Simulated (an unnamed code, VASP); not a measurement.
BeZn15O15 in VASP and in the unnamed code

```
Zn O Be
1.0
     6.55983    0.00000    0.00000
    -3.27991    5.68098    0.00000
     0.00000    0.00000   10.58810
Zn O Be
15 15 1
Direct
  0.31404 0.15724 0.26202
  0.16506 0.32986 0.00188
  0.34865 0.17448 0.74291
  0.16891 0.32678 0.49396
  0.33001 0.66526 0.24687
  0.16498 0.83551 0.00189
  0.33569 0.66804 0.75302
  0.16880 0.84251 0.49399
  0.81956 0.16729 0.25898
  0.66228 0.33126 0.00337
  0.84102 0.17252 0.74751
  0.81949 0.65266 0.25897
  0.67053 0.83545 0.00226
  0.84089 0.66876 0.74754
  0.66119 0.83080 0.50548
  0.15430 0.32630 0.19229
  0.33399 0.16713 0.93121
  0.17634 0.33599 0.68183
  0.33393 0.66721 0.43600
  0.15422 0.82842 0.19229
  0.33310 0.66675 0.94212
  0.17622 0.84064 0.68186
  0.80887 0.18813 0.45166
  0.64251 0.32144 0.19222
  0.83230 0.16925 0.93570
  0.68378 0.34202 0.66104
  0.80877 0.62103 0.45166
  0.66931 0.83490 0.19388
  0.83220 0.66331 0.93574
  0.67111 0.83573 0.69135
  0.74282 0.37157 0.51525
```

Alike in both runs: functional PBE; k mesh 1 × 1 × 1; occupations fermi-dirac, width 0.01 eV; no spin polarisation.

The unnamed code relaxed the structure, and its values are those at the end. VASP's run is a single point on that final structure, the one shown.

```csv
,VASP,unnamed code
version,VASP 6.6.1,unnamed code
potentials or method,"VASP PAW PBE potentials, release 64 (Zn, O, Be), cutoff 520 eV",plane-wave PAW DFT
valence electrons in the cell,272,272
```

The unnamed code gave:

* rms of the force components (eV/Å): 0.004

Problem. Estimate VASP's values.

Solution. rms of the force components (eV/Å): 0.013.

The functional is the same, so the differences come from potentials, cutoffs and numerics.

Run times:

- unnamed code: 8.5 s of wall time on 8 threads of an Arm Neoverse V1, started by `dft run input.yaml --threads 8 --pin off --max-ram 19783MiB --backend cpu --events-out ev --progress --plain --runs-dir out`.

Each run was timed once on a shared host, so it is rough. The unnamed code's time covers its whole relaxation, of 7 steps. The unnamed code was a development build. These times show the scale of the cost.
